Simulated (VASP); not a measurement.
# Li (P6_3/mmc) in VASP: notebook

The runs below take Li through electric field gradients, with PBE.

All numbers are computed with VASP 6.6.1; they aren't measurements. Logs are shortened: lines on timing, memory, paths and dates and some standing lists are left out, and cuts for length are marked.

## Step 1: The cell of the first run

Symmetry: P6_3/mmc, No. 194, hexagonal system. The conventional cell has a = 3.111 Å, b = 3.111 Å, c = 5.093 Å, α = 90.00°, β = 90.00°, γ = 120.00°. Within 4.1 Å of Li (site symmetry -6m2) lie 12 Li at 3.11 to 3.12 Å.

This isn't the form of Li at room conditions, which is bcc.

## Step 2: Electric field gradients, PBE

Input file INCAR:

```
SYSTEM = Li
PREC     = Accurate       ! precision mode
ENCUT    = 520            ! plane-wave cutoff, eV
EDIFF    = 1E-8           ! SCF threshold, eV
ISMEAR   = -1             ! smearing method
SIGMA    = 0.03           ! smearing width, eV
LREAL    = .False.        ! projectors in reciprocal space
LASPH    = .True.         ! aspherical terms in the spheres
NELM     = 100            ! most SCF steps
ALGO     = Normal         ! electronic algorithm
ISIF     = 2              ! what is computed and relaxed
LWAVE    = .False.        ! write WAVECAR
LCHARG   = .False.        ! write CHGCAR
GGA      = PE             ! functional
LEFG     = .True.       
NBANDS   = 10             ! bands
```

Input file KPOINTS:

```
Automatic mesh
0
Gamma
  15 15 8
  0 0 0
```

Input file POSCAR:

```
Li
1.0
    3.1110021516      0.0000000000      0.0000000000
   -1.5555010758      2.6942068945      0.0000000000
    0.0000000000      0.0000000000      5.0930000000
Li
2
Direct
    0.3333333333      0.6666666667      0.2500000000
    0.6666666667      0.3333333333      0.7500000000
```

Potentials or basis: VASP PAW PBE potentials, release 64 (Li_sv).

Command:

```bash
$ cat potpaw_PBE.64/Li_sv/POTCAR > POTCAR
$ mpirun -np 1 vasp_std > vasp.out
```

OUTCAR:

```text
SYSTEM = Li
   PREC = Accurate
   ENCUT = 520
   EDIFF = 1E-8
   ISMEAR = -1
   LREAL = .False.
   LASPH = .True.
   NELM = 100
   ISIF = 2
   GGA = PE

 ion  position               nearest neighbor table
   1  0.333  0.667  0.250-
   2  0.667  0.333  0.750-

  LATTYP: Found a hexagonal cell.
 ALAT       =     3.1110021516
 C/A-ratio  =     1.6370930497

  Lattice vectors:

 A1 = (   3.1110021516,   0.0000000000,   0.0000000000)
 A2 = (  -1.5555010758,   2.6942068945,   0.0000000000)
 A3 = (   0.0000000000,   0.0000000000,   5.0930000000)

Analysis of symmetry for initial positions (statically):
=====================================================================
 Subroutine PRICEL returns:
 Original cell was already a primitive cell.

 Routine SETGRP: Setting up the symmetry group for a
 hexagonal supercell.

 Subroutine GETGRP returns: Found 24 space group operations
 (whereof 12 operations were pure point group operations)
 out of a pool of 24 trial point group operations.

The static configuration has the point symmetry D_3d.
 The point group associated with its full space group is D_6h.

Analysis of symmetry for dynamics (positions and initial velocities):
=====================================================================
 Subroutine PRICEL returns:
 Original cell was already a primitive cell.

 Routine SETGRP: Setting up the symmetry group for a
 hexagonal supercell.

 Subroutine GETGRP returns: Found 24 space group operations
 (whereof 12 operations were pure point group operations)
 out of a pool of 24 trial point group operations.

The dynamic configuration has the point symmetry D_3d.
 The point group associated with its full space group is D_6h.

 Subroutine INISYM returns: Found 24 space group operations
 (whereof 12 operations are pure point group operations),
 and found     1 'primitive' translations

----------------------------------------------------------------------------------------

                                     Primitive cell

  volume of cell :      42.6879

  direct lattice vectors                    reciprocal lattice vectors
     3.111002152  0.000000000  0.000000000     0.321439829  0.185583372  0.000000000
[... 133 lines left out ...]

 E-fermi :   0.4860     XC(G=0):  -6.9198

 val. band max:        0.4829836029   @ k =   0.4667   0.0667   0.0000
 cond. band min:       0.4910990337   @ k =   0.4000  -0.0000   0.5000
 fundamental gap:      0.0081154307
 Fermi energy:         0.4860038693

 k-point     1 :       0.0000    0.0000    0.0000
  band No.  band energies     occupation
      1     -46.1333      2.00000
      2     -46.1189      2.00000
      3      -3.0086      2.00000
      4       0.4759      1.16681
      5       3.2235      0.00000
      6      12.5229      0.00000
      7      12.5230      0.00000
      8      13.8740      0.00000
      9      13.8741      0.00000
     10      14.3918      0.00000
[... 287 lines left out ...]
 k-point    24 :       0.4000    0.2000    0.0000
  band No.  band energies     occupation
      1     -46.1171      2.00000
      2     -46.1142      2.00000
      3       0.9919      0.00000
      4       1.9203      0.00000
      5       4.6627      0.00000
      6       5.6175      0.00000
      7       6.5090      0.00000
      8       6.6485      0.00000
      9      10.0958      0.00000
     10      10.5619      0.00000

 [... further k-points ...]

------------------------ aborting loop because EDIFF is reached ----------------------------------------

  FORCE on cell =-STRESS in cart. coord.  units (eV):
  Direction    XX          YY          ZZ          XY          YZ          ZX
  --------------------------------------------------------------------------------------
  -------------------------------------------------------------------------------------
  Total       -0.1994513     -0.1994513     -0.1948691      0.0000000      0.0000000      0.0000000
  in kB       -7.4858755     -7.4858755     -7.3138938      0.0000000      0.0000000      0.0000000
  external PRESSURE =      -7.4285482 kB  Pullay stress =       0.0000000 kB

 VOLUME and BASIS-vectors are now :
 -----------------------------------------------------------------------------
  energy-cutoff  :      520.00
  volume of cell :       42.69
      direct lattice vectors                 reciprocal lattice vectors
     3.111002152  0.000000000  0.000000000     0.321439829  0.185583372  0.000000000
    -1.555501076  2.694206895  0.000000000     0.000000000  0.371166744  0.000000000
     0.000000000  0.000000000  5.093000000     0.000000000  0.000000000  0.196347929

 POSITION                                       TOTAL-FORCE (eV/Angst)
 -----------------------------------------------------------------------------------
     -0.00000      1.79614      1.27325         0.000000     -0.000000      0.000000
      1.55550      0.89807      3.81975        -0.000000      0.000000      0.000000
 -----------------------------------------------------------------------------------
    total drift:                               -0.000000      0.000000      0.000000

  FREE ENERGIE OF THE ION-ELECTRON SYSTEM (eV)
  ---------------------------------------------------
  free  energy   TOTEN  =        -3.8080854158 eV

  energy  without entropy=       -3.8048237131  energy(sigma->0) =       -3.80645456

 Electric field gradients (V/A^2)
---------------------------------------------------------------------
 ion       V_xx      V_yy      V_zz      V_xy      V_xz      V_yz
---------------------------------------------------------------------
   1       0.008     0.007    -0.015    -0.001     0.000    -0.000
   2       0.008     0.007    -0.015    -0.001    -0.000     0.000
---------------------------------------------------------------------

 Electric field gradients after diagonalization (V/A^2)
 (convention: |V_zz| > |V_xx| > |V_yy|)
----------------------------------------------------------------------
 ion       V_xx      V_yy      V_zz     asymmetry (V_yy - V_xx)/ V_zz
----------------------------------------------------------------------
   1       0.009     0.006    -0.015       0.177
   2       0.009     0.006    -0.015       0.177
----------------------------------------------------------------------

           NMR quadrupolar parameters

 Cq : quadrupolar parameter    Cq=e*Q*V_zz/h
 eta: asymmetry parameters     (V_yy - V_xx)/ V_zz
 Q  : nuclear electric quadrupole moment in mb (millibarn)
----------------------------------------------------------------------
 ion       Cq(MHz)       eta       Q (mb)
----------------------------------------------------------------------
   1      -0.000       0.177       1.000
   2      -0.000       0.177       1.000
----------------------------------------------------------------------
```

OSZICAR:

```text
N       E                     dE             d eps       ncg     rms          rms(c)
DAV:   1     0.171290603398E+02    0.17129E+02   -0.32900E+03  2700   0.565E+02
DAV:   2    -0.121998899985E+01   -0.18349E+02   -0.17816E+02  3550   0.108E+02
DAV:   3    -0.376917448544E+01   -0.25492E+01   -0.25307E+01  4408   0.308E+01
DAV:   4    -0.381126991056E+01   -0.42095E-01   -0.42048E-01  3548   0.444E+00
DAV:   5    -0.381167628443E+01   -0.40637E-03   -0.40634E-03  3614   0.438E-01    0.350E-01
DAV:   6    -0.380927521134E+01    0.24011E-02   -0.63791E-04  4810   0.121E-01    0.198E-01
DAV:   7    -0.380809264930E+01    0.11826E-02   -0.12135E-03  5230   0.162E-01    0.355E-02
DAV:   8    -0.380809452400E+01   -0.18747E-05   -0.19299E-05  3198   0.391E-02    0.193E-03
DAV:   9    -0.380808837836E+01    0.61456E-05   -0.10417E-06  4478   0.977E-03    0.598E-04
DAV:  10    -0.380808557428E+01    0.28041E-05   -0.56960E-08  3124   0.183E-03    0.144E-04
DAV:  11    -0.380808540236E+01    0.17191E-06   -0.41574E-09  2190   0.578E-04    0.634E-05
DAV:  12    -0.380808542830E+01   -0.25935E-07   -0.11488E-09  1664   0.346E-04    0.655E-06
DAV:  13    -0.380808541354E+01    0.14764E-07   -0.15276E-10  1564   0.145E-04    0.235E-06
DAV:  14    -0.380808541580E+01   -0.22687E-08   -0.30217E-11  1524   0.612E-05
   1 F= -.38080854E+01 E0= -.38064546E+01  d E =-.326170E-02
```

It took 16 s on 1 thread of Intel Xeon 6975P-C (Granite Rapids), shared host; peak memory 0.17 GiB.

Results:

```
Free energy                             : -3.8081 eV
Band gap on the k mesh                  : zero (bands 3 and 4 overlap by 4.51 eV)
Largest electric field gradient by atom : under 0.05 V/Å² on every atom
```

Caveat: the cutoff is under 1.25 times the usual one of these potentials, so pressure, stress and relaxed cells hold a basis-set (Pulay) error.

## Step 3: Electric field gradients, PBE (21.77 Å³/atom)

This run uses another cell than the first one, of 21.77 Å³/atom.

Input file INCAR:

```
SYSTEM = Li
ALGO = Normal
EDIFF = 1E-8
ENCUT = 520
GGA = PE
ISIF = 2
ISMEAR = -1
LASPH = .True.
LCHARG = .False.
LEFG = .True.
LREAL = .False.
LWAVE = .False.
NBANDS = 10
NELM = 60
PREC = Accurate
SIGMA = 0.03
```

Input file KPOINTS:

```
k-points
0
Gamma
  15 15 8
  0 0 0
```

Input file POSCAR:

```
Li
1.0
    3.1316054153      0.0000000000      0.0000000000
   -1.5658027076      2.7120498443      0.0000000000
    0.0000000000      0.0000000000      5.1267294598
Li
2
Direct
    0.3333333333      0.6666666667      0.2500000000
    0.6666666667      0.3333333333      0.7500000000
```

Potentials or basis: VASP PAW PBE potentials, release 64 (Li_sv).

Command:

```bash
$ cat potpaw_PBE.64/Li_sv/POTCAR > POTCAR
$ mpirun -np 1 vasp_std > vasp.out
```

OUTCAR:

```text
SYSTEM = Li
   EDIFF = 1E-8
   ENCUT = 520
   GGA = PE
   ISIF = 2
   ISMEAR = -1
   LASPH = .True.
   LREAL = .False.
   NELM = 60
   PREC = Accurate

 ion  position               nearest neighbor table
   1  0.333  0.667  0.250-
   2  0.667  0.333  0.750-

  LATTYP: Found a hexagonal cell.
 ALAT       =     3.1316054153
 C/A-ratio  =     1.6370930497

  Lattice vectors:

 A1 = (   3.1316054153,   0.0000000000,   0.0000000000)
[... 525 lines left out ...]

  FREE ENERGIE OF THE ION-ELECTRON SYSTEM (eV)
  ---------------------------------------------------
  free  energy   TOTEN  =        -3.8040777061 eV

  energy  without entropy=       -3.8008110965  energy(sigma->0) =       -3.80244440

 Electric field gradients (V/A^2)
---------------------------------------------------------------------
 ion       V_xx      V_yy      V_zz      V_xy      V_xz      V_yz
---------------------------------------------------------------------
   1       0.009     0.006    -0.015    -0.002     0.000    -0.000
   2       0.009     0.006    -0.015    -0.002    -0.000     0.000
---------------------------------------------------------------------

 Electric field gradients after diagonalization (V/A^2)
 (convention: |V_zz| > |V_xx| > |V_yy|)
----------------------------------------------------------------------
 ion       V_xx      V_yy      V_zz     asymmetry (V_yy - V_xx)/ V_zz
----------------------------------------------------------------------
   1       0.010     0.005    -0.015       0.367
   2       0.010     0.005    -0.015       0.367
----------------------------------------------------------------------

           NMR quadrupolar parameters

 Cq : quadrupolar parameter    Cq=e*Q*V_zz/h
 eta: asymmetry parameters     (V_yy - V_xx)/ V_zz
 Q  : nuclear electric quadrupole moment in mb (millibarn)
----------------------------------------------------------------------
 ion       Cq(MHz)       eta       Q (mb)
----------------------------------------------------------------------
   1      -0.000       0.367       1.000
   2      -0.000       0.367       1.000
----------------------------------------------------------------------
```

OSZICAR:

```text
N       E                     dE             d eps       ncg     rms          rms(c)
DAV:   1     0.167056820207E+02    0.16706E+02   -0.32450E+03  2700   0.564E+02
DAV:   2    -0.995777005307E+00   -0.17701E+02   -0.17230E+02  3402   0.106E+02
DAV:   3    -0.376310891626E+01   -0.27673E+01   -0.27434E+01  4534   0.316E+01
DAV:   4    -0.380716673758E+01   -0.44058E-01   -0.44010E-01  3460   0.470E+00
DAV:   5    -0.380771389825E+01   -0.54716E-03   -0.54712E-03  3648   0.489E-01    0.367E-01
DAV:   6    -0.380529260637E+01    0.24213E-02   -0.57936E-04  4784   0.122E-01    0.208E-01
DAV:   7    -0.380408406397E+01    0.12085E-02   -0.12136E-03  5244   0.164E-01    0.351E-02
DAV:   8    -0.380408694449E+01   -0.28805E-05   -0.21487E-05  3108   0.417E-02    0.317E-03
DAV:   9    -0.380408072751E+01    0.62170E-05   -0.13851E-06  4968   0.114E-02    0.631E-04
DAV:  10    -0.380407782229E+01    0.29052E-05   -0.77404E-08  3434   0.214E-03    0.211E-04
DAV:  11    -0.380407768981E+01    0.13249E-06   -0.52014E-09  2138   0.625E-04    0.657E-05
DAV:  12    -0.380407771752E+01   -0.27710E-07   -0.13135E-09  1642   0.344E-04    0.149E-05
DAV:  13    -0.380407769996E+01    0.17555E-07   -0.27619E-10  1530   0.187E-04    0.538E-06
DAV:  14    -0.380407770608E+01   -0.61196E-08   -0.59441E-11  1506   0.785E-05
   1 F= -.38040777E+01 E0= -.38024444E+01  d E =-.326661E-02
```

It took 17 s on 1 thread of Intel Xeon 6975P-C (Granite Rapids), shared host; peak memory 0.17 GiB.

Results:

```yaml
Free_energy: -3.8041 eV
Band_gap_on_the_k_mesh: zero (bands 3 and 4 overlap by 4.47 eV)
Largest_electric_field_gradient_by_atom: under 0.05 V/Å² on every atom
```

Levels at points of the mesh, in eV from the Fermi level:
```
           k point  band 1  band 2  band 3  band 4  band 5  band 6  band 7
(0.00, 0.00, 0.00)  -46.65  -46.64   -3.47    0.00    2.68   11.87   11.87
(0.00, 0.00, 0.50)  -46.65  -46.65   -2.39   -2.39    7.54    7.54   12.73
```

Caveat: the cutoff is under 1.25 times the usual one of these potentials, so pressure, stress and relaxed cells hold a basis-set (Pulay) error.
